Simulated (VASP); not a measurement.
# RbNa2 (Fm-3m) in VASP: notebook

RbNa2 is run at these levels: PBE; tasks: single point.

Program: VASP 6.6.1. These are calculated values, not measurements. Logs are shortened: lines on timing, memory, paths and dates and some standing lists are left out, and cuts for length are marked.

## 1. The cell of the first run

The structure is cubic, space group Fm-3m (No. 225). Conventional cell: a = 7.520 Å, b = 7.520 Å, c = 7.520 Å, α = 90.00°, β = 90.00°, γ = 90.00°. Within 4.3 Å of Rb (site symmetry m-3m) lie 8 Na at 3.26 Å. Na (site symmetry -43m) has 4 Rb at 3.26 Å and 6 Na at 3.76 Å within 4.3 Å.

The cell was generated, and may not be a known phase.

## 2. Single point, PBE

File INCAR:

```
SYSTEM = RbNa2
PREC     = Accurate       ! precision mode
ENCUT    = 520            ! plane-wave cutoff, eV
EDIFF    = 1E-6           ! SCF threshold, eV
ISMEAR   = 0              ! smearing method
SIGMA    = 0.1            ! smearing width, eV
LREAL    = .FALSE.        ! projectors in reciprocal space
LASPH    = .TRUE.         ! aspherical terms in the spheres
NELM     = 80             ! most SCF steps
ALGO     = Normal         ! electronic algorithm
ISIF     = 2              ! what is computed and relaxed
LWAVE    = .FALSE.        ! write WAVECAR
LCHARG   = .FALSE.        ! write CHGCAR
GGA      = PE             ! functional
NBANDS   = 18             ! bands
```

File KPOINTS:

```
Automatic mesh
0
G
  4 4 4
  0 0 0
```

File POSCAR:

```
RbNa2
1.0
    0.0000000000      3.7599810600      3.7599810600
    3.7599810600      0.0000000000      3.7599810600
    3.7599810600      3.7599810600      0.0000000000
Rb Na
1 2
Direct
    0.0000000000      0.0000000000      0.0000000000
    0.2500000000      0.2500000000      0.2500000000
    0.7500000000      0.7500000000      0.7500000000
```

Potentials or basis: VASP PAW PBE potentials, release 64 (Rb_sv, Na_pv).

On the command line:

```sh
cat potpaw_PBE.64/Rb_sv/POTCAR potpaw_PBE.64/Na_pv/POTCAR > POTCAR
mpirun -np 1 vasp_std > vasp.out
```

OUTCAR:

```text
SYSTEM = RbNa2
   PREC = Accurate
   ENCUT = 520
   EDIFF = 1E-6
   ISMEAR = 0
   LREAL = .FALSE.
   LASPH = .TRUE.
   NELM = 80
   ISIF = 2
   GGA = PE

 ion  position               nearest neighbor table
   1  0.000  0.000  0.000-   2 3.26   3 3.26   3 3.26   3 3.26   3 3.26   2 3.26   2 3.26   2 3.26

   2  0.250  0.250  0.250-   1 3.26   1 3.26   1 3.26   1 3.26
   3  0.750  0.750  0.750-   1 3.26   1 3.26   1 3.26   1 3.26

  LATTYP: Found a face centered cubic cell.
 ALAT       =     7.5199621200

  Lattice vectors:

 A1 = (   0.0000000000,   3.7599810600,   3.7599810600)
 A2 = (   3.7599810600,   0.0000000000,   3.7599810600)
 A3 = (   3.7599810600,   3.7599810600,   0.0000000000)

Analysis of symmetry for initial positions (statically):
=====================================================================
 Subroutine PRICEL returns:
 Original cell was already a primitive cell.

 Routine SETGRP: Setting up the symmetry group for a
 face centered cubic supercell.

 Subroutine GETGRP returns: Found 48 space group operations
 (whereof 48 operations were pure point group operations)
 out of a pool of 48 trial point group operations.

The static configuration has the point symmetry O_h .

Analysis of symmetry for dynamics (positions and initial velocities):
=====================================================================
 Subroutine PRICEL returns:
 Original cell was already a primitive cell.

 Routine SETGRP: Setting up the symmetry group for a
 face centered cubic supercell.

 Subroutine GETGRP returns: Found 48 space group operations
 (whereof 48 operations were pure point group operations)
 out of a pool of 48 trial point group operations.

The dynamic configuration has the point symmetry O_h .

 Subroutine INISYM returns: Found 48 space group operations
 (whereof 48 operations are pure point group operations),
 and found     1 'primitive' translations

----------------------------------------------------------------------------------------

                                     Primitive cell

  volume of cell :     106.3131

  direct lattice vectors                    reciprocal lattice vectors
     0.000000000  3.759981060  3.759981060    -0.132979393  0.132979393  0.132979393
     3.759981060  0.000000000  3.759981060     0.132979393 -0.132979393  0.132979393
     3.759981060  3.759981060  0.000000000     0.132979393  0.132979393 -0.132979393

  length of vectors
     5.317416209  5.317416209  5.317416209     0.230327065  0.230327065  0.230327065

  position of ions in fractional coordinates (direct lattice)
     0.000000000  0.000000000  0.000000000
     0.250000000  0.250000000  0.250000000
     0.750000000  0.750000000  0.750000000

  ion indices of the primitive-cell ions
   primitive index   ion index
                 1           1
                 2           2
                 3           3

----------------------------------------------------------------------------------------

 KPOINTS: Automatic mesh

Automatic generation of k-mesh.
 Grid dimensions read from file:
 generate k-points for:    4    4    4

 Generating k-lattice:

  Cartesian coordinates                     Fractional coordinates (reciprocal lattice)
    -0.033244848  0.033244848  0.033244848     0.250000000  0.000000000  0.000000000
     0.033244848 -0.033244848  0.033244848     0.000000000  0.250000000  0.000000000
     0.033244848  0.033244848 -0.033244848     0.000000000  0.000000000  0.250000000

  Length of vectors
     0.057581766  0.057581766  0.057581766

  Shift w.r.t. Gamma in fractional coordinates (k-lattice)
     0.000000000  0.000000000  0.000000000

 Subroutine IBZKPT returns following result:
 ===========================================

 Found      8 irreducible k-points:

 Following reciprocal coordinates:
            Coordinates               Weight
  0.000000  0.000000  0.000000      1.000000
  0.250000  0.000000  0.000000      8.000000
  0.500000  0.000000  0.000000      4.000000
  0.250000  0.250000  0.000000      6.000000
  0.500000  0.250000  0.000000     24.000000
 -0.250000  0.250000  0.000000     12.000000
  0.500000  0.500000  0.000000      3.000000
 -0.250000  0.500000  0.250000      6.000000
   k-points           NKPTS =      8   k-points in BZ     NKDIM =      8   number of bands    NBANDS=     18
   number of dos      NEDOS =    301   number of ions     NIONS =      3
   total plane-waves  NPLWV =  64000
   dimension x,y,z NGX =    40 NGY =   40 NGZ =   40
   dimension x,y,z NGXF=    80 NGYF=   80 NGZF=   80
   ions per type =               1   2
   NGX,Y,Z   is equivalent  to a cutoff of  12.51, 12.51, 12.51 a.u.
   NGXF,Y,Z  is equivalent  to a cutoff of  25.01, 25.01, 25.01 a.u.
 SYSTEM =  RbNa2
   PREC   = accura    normal or accurate (medium, high low for compatibility)
   ISTART =      0    job   : 0-new  1-cont  2-samecut
   ICHARG =      2    charge: 1-file 2-atom 10-const
   ISPIN  =      1    spin polarized calculation?
   LNONCOLLINEAR =      F non collinear calculations
   LSORBIT =      F    spin-orbit coupling
   LASPH  =      T    aspherical Exc in radial PAW
   ENCUT  =  520.0 eV  38.22 Ry    6.18 a.u.   9.89  9.89  9.89*2*pi/ulx,y,z
   NELM   =     80;   NELMIN=  2; NELMDL= -5     # of ELM steps
   EDIFF  = 0.1E-05   stopping-criterion for ELM
   LREAL  =      F    real-space projection
   EDIFFG = 0.1E-04   stopping-criterion for IOM
   NSW    =      0    number of steps for IOM
   IBRION =     -1    ionic relax: 0-MD 1-quasi-New 2-CG
   NFREE  =      0    steps in history (QN), initial steepest desc. (CG)
   ISIF   =      2    stress and relaxation
   ISYM   =      2    0-nonsym 1-usesym 2-fastsym
   POTIM  = 0.5000    time-step for ionic-motion
   TEBEG  =    0.0;   TEEND  =   0.0 temperature during run
   PSTRESS=    0.0 pullay stress
   NELECT =      23.0000    total number of electrons
   NUPDOWN=      -1.0000    fix difference up-down
   EMIN   =  10.00;   EMAX   =-10.00  energy-range for DOS
   EFERMI =   0.00;   METHOD = LEGACY
   ISMEAR =     0;   SIGMA  =   0.10  broadening in eV -4-tet -1-fermi 0-gaus
   EFERMI_NEDOS =   21; number of points for ismear=-14 and -15
   IALGO  =     38    algorithm
   IMIX   =      4    mixing-type and parameters
     AMIX     =   0.40;   BMIX     =  1.00
     AMIX_MAG =   1.60;   BMIX_MAG =  1.00
  volume/ion in A,a.u.               =      35.44       239.15
  Fermi-wavevector in a.u.,A,eV,Ry     =   0.982777  1.857180 13.141204  0.965851
  Thomas-Fermi vector in A             =   2.113885
   LORBIT       =      0    0 simple, 1 ext, 2 COOP (PROOUT), +10 PAW based schemes
   GGA     = PE    functional components
   LHFCALC =     F    Hartree Fock is set to
   AEXX    =    0.0000 exact exchange contribution
   IVDW    =     0    specifies the selected vdW correction
   LEPSILON=     F    determine dielectric tensor
   LRPA    =     F    only Hartree local field effects (RPA)
 non-spin polarized calculation
 Gauss-broadening in eV      SIGMA  =   0.10
  energy-cutoff  :      520.00
  volume of cell :      106.31
 maximum number of plane-waves:      2884
   NGX = 19   NGY = 19   NGZ = 19

 number of electron      22.9999997 magnetization

 Free energy of the ion-electron system (eV)
  ---------------------------------------------------
  ext. energy  EPLUGINS =         0.00000000
  ---------------------------------------------------
  free energy    TOTEN  =        -1.76704062 eV

  energy without entropy =       -1.75231369  energy(sigma->0) =       -1.75967716

 E-fermi :   1.4587     XC(G=0):  -7.2072

 val. band max:        1.3505442254   @ k =   0.5000   0.2500   0.0000
 cond. band min:       1.5144241464   @ k =  -0.2500   0.5000   0.2500
 fundamental gap:      0.1638799210
 Fermi energy:         1.4586645789

 k-point     1 :       0.0000    0.0000    0.0000
  band No.  band energies     occupation
      1     -27.4036      2.00000
      2     -24.0129      2.00000
      3     -24.0129      2.00000
      4     -24.0129      2.00000
      5     -23.9982      2.00000
      6     -23.9982      2.00000
      7     -23.9982      2.00000
      8     -11.5635      2.00000
      9     -11.5635      2.00000
     10     -11.5635      2.00000
     11      -1.8298      2.00000
     12       3.3391      0.00000
     13       3.3391      0.00000
     14       3.3391      0.00000
     15       4.8376      0.00000
     16       4.8376      0.00000
     17       6.4457      0.00000
     18       6.4457      0.00000

 k-point     2 :       0.2500    0.0000    0.0000
  band No.  band energies     occupation
      1     -27.4034      2.00000
      2     -24.0110      2.00000
      3     -24.0108      2.00000
      4     -24.0108      2.00000
      5     -24.0004      2.00000
      6     -24.0004      2.00000
      7     -23.9989      2.00000
      8     -11.6016      2.00000
      9     -11.5677      2.00000
     10     -11.5677      2.00000
     11      -1.2154      2.00000
     12       2.2542      0.00000
     13       3.4260      0.00000
     14       3.4260      0.00000
     15       4.5751      0.00000
     16       4.5751      0.00000
     17       5.5146      0.00000
     18       7.2172      0.00000

 k-point     3 :       0.5000    0.0000    0.0000
  band No.  band energies     occupation
      1     -27.4033      2.00000
      2     -24.0061      2.00000
      3     -24.0060      2.00000
      4     -24.0060      2.00000
      5     -24.0054      2.00000
      6     -24.0054      2.00000
      7     -24.0027      2.00000
      8     -11.6385      2.00000
      9     -11.5719      2.00000
     10     -11.5719      2.00000
     11       0.1089      2.00000
     12       0.6489      2.00000
     13       3.2518      0.00000
     14       3.2518      0.00000
     15       5.3333      0.00000
     16       5.6678      0.00000
     17       5.6678      0.00000
     18       5.9356      0.00000

 k-point     4 :       0.2500    0.2500    0.0000
  band No.  band energies     occupation
      1     -27.4034      2.00000
      2     -24.0143      2.00000
      3     -24.0143      2.00000
      4     -24.0055      2.00000
      5     -24.0037      2.00000
      6     -23.9972      2.00000
      7     -23.9972      2.00000
      8     -11.6025      2.00000
      9     -11.5748      2.00000
     10     -11.5748      2.00000
     11      -1.0114      2.00000
     12       2.5446      0.00000
     13       3.0595      0.00000
     14       3.4336      0.00000
     15       3.4337      0.00000
     16       5.3752      0.00000
     17       5.7824      0.00000
     18       6.8203      0.00000

 k-point     5 :       0.5000    0.2500    0.0000
  band No.  band energies     occupation
      1     -27.4033      2.00000
      2     -24.0133      2.00000
      3     -24.0127      2.00000
      4     -24.0098      2.00000
      5     -23.9990      2.00000
      6     -23.9989      2.00000
      7     -23.9977      2.00000
      8     -11.6265      2.00000
      9     -11.5914      2.00000
     10     -11.5789      2.00000
     11       0.2220      2.00000
     12       1.3505      1.87375
     13       2.2768      0.00000
     14       3.4664      0.00000
     15       3.6396      0.00000
     16       5.5176      0.00000
     17       5.7737      0.00000
     18       6.2128      0.00000

 k-point     6 :      -0.2500    0.2500    0.0000
  band No.  band energies     occupation
      1     -27.4033      2.00000
      2     -24.0145      2.00000
      3     -24.0069      2.00000
      4     -24.0052      2.00000
      5     -24.0045      2.00000
      6     -24.0043      2.00000
      7     -23.9962      2.00000
      8     -11.6167      2.00000
      9     -11.5937      2.00000
     10     -11.5719      2.00000
     11      -0.2810      2.00000
     12       1.8586      0.00000
     13       2.1156      0.00000
     14       3.6169      0.00000
     15       4.3381      0.00000
     16       4.5701      0.00000
     17       5.9479      0.00000
     18       6.6755      0.00000

 k-point     7 :       0.5000    0.5000    0.0000
  band No.  band energies     occupation
      1     -27.4033      2.00000
      2     -24.0157      2.00000
      3     -24.0157      2.00000
      4     -24.0128      2.00000
      5     -23.9962      2.00000
      6     -23.9962      2.00000
      7     -23.9945      2.00000
      8     -11.6390      2.00000
      9     -11.5860      2.00000
     10     -11.5860      2.00000
     11       0.7395      2.00000
     12       1.2572      1.99562
     13       2.0098      0.00000
     14       3.6893      0.00000
     15       3.6893      0.00000
     16       4.2368      0.00000
     17       6.1530      0.00000
     18       6.1613      0.00000

 k-point     8 :      -0.2500    0.5000    0.2500
  band No.  band energies     occupation
      1     -27.4032      2.00000
      2     -24.0168      2.00000
      3     -24.0117      2.00000
      4     -24.0060      2.00000
      5     -24.0060      2.00000
      6     -23.9954      2.00000
      7     -23.9952      2.00000
      8     -11.6125      2.00000
      9     -11.6125      2.00000
     10     -11.5865      2.00000
     11       1.2944      1.97979
     12       1.5144      0.43037
     13       1.5144      0.43037
     14       2.0096      0.00000
     15       4.9421      0.00000
     16       4.9421      0.00000
     17       5.5371      0.00000
     18       6.1582      0.00000

------------------------ aborting loop because EDIFF is reached ----------------------------------------

  FORCE on cell =-STRESS in cart. coord.  units (eV):
  Direction    XX          YY          ZZ          XY          YZ          ZX
  --------------------------------------------------------------------------------------
  -------------------------------------------------------------------------------------
  Total        3.8122501      3.8122501      3.8122501      0.0000000      0.0000000     -0.0000000
  in kB       57.4519797     57.4519797     57.4519797      0.0000000      0.0000000     -0.0000000
  external PRESSURE =      57.4519797 kB  Pullay stress =       0.0000000 kB

 VOLUME and BASIS-vectors are now :
 -----------------------------------------------------------------------------
  energy-cutoff  :      520.00
  volume of cell :      106.31
      direct lattice vectors                 reciprocal lattice vectors
     0.000000000  3.759981060  3.759981060    -0.132979393  0.132979393  0.132979393
     3.759981060  0.000000000  3.759981060     0.132979393 -0.132979393  0.132979393
     3.759981060  3.759981060  0.000000000     0.132979393  0.132979393 -0.132979393

 POSITION                                       TOTAL-FORCE (eV/Angst)
 -----------------------------------------------------------------------------------
      0.00000      0.00000      0.00000         0.000000     -0.000000     -0.000000
      1.87999      1.87999      1.87999        -0.000000     -0.000000     -0.000000
      5.63997      5.63997      5.63997         0.000000      0.000000      0.000000
 -----------------------------------------------------------------------------------
    total drift:                               -0.000000     -0.000000      0.000000

  FREE ENERGIE OF THE ION-ELECTRON SYSTEM (eV)
  ---------------------------------------------------
  free  energy   TOTEN  =        -1.7670406238 eV

  energy  without entropy=       -1.7523136907  energy(sigma->0) =       -1.75967716
```

Run time: 25 s. Hardware: 1 thread of Intel Xeon 8259CL, shared host; peak memory 0.23 GiB.

Results:

```
Free energy            : -1.7670 eV
Pressure               : 5.7 GPa
Band gap on the k mesh : zero (an odd number of electrons rules out a gap without spin polarisation)
```

Levels at points of the mesh, in eV from the Fermi level:
| k point | band 9 | band 10 | band 11 | band 12 | band 13 | band 14 |
| --- | --- | --- | --- | --- | --- | --- |
| (0.00, 0.00, 0.00) | -13.02 | -13.02 | -3.29 | 1.88 | 1.88 | 1.88 |
| (0.50, 0.00, 0.00) | -13.03 | -13.03 | -1.35 | -0.81 | 1.79 | 1.79 |
| (0.50, 0.50, 0.00) | -13.04 | -13.04 | -0.72 | -0.20 | 0.55 | 2.23 |

Caveat: the k points lie up to 0.36 Å⁻¹ apart, too coarse for converged energies and pressures of a metal.

(Part 1 of 2 ends here.)

The gap in the log of VASP goes by the Fermi energy; the results here count the filled bands.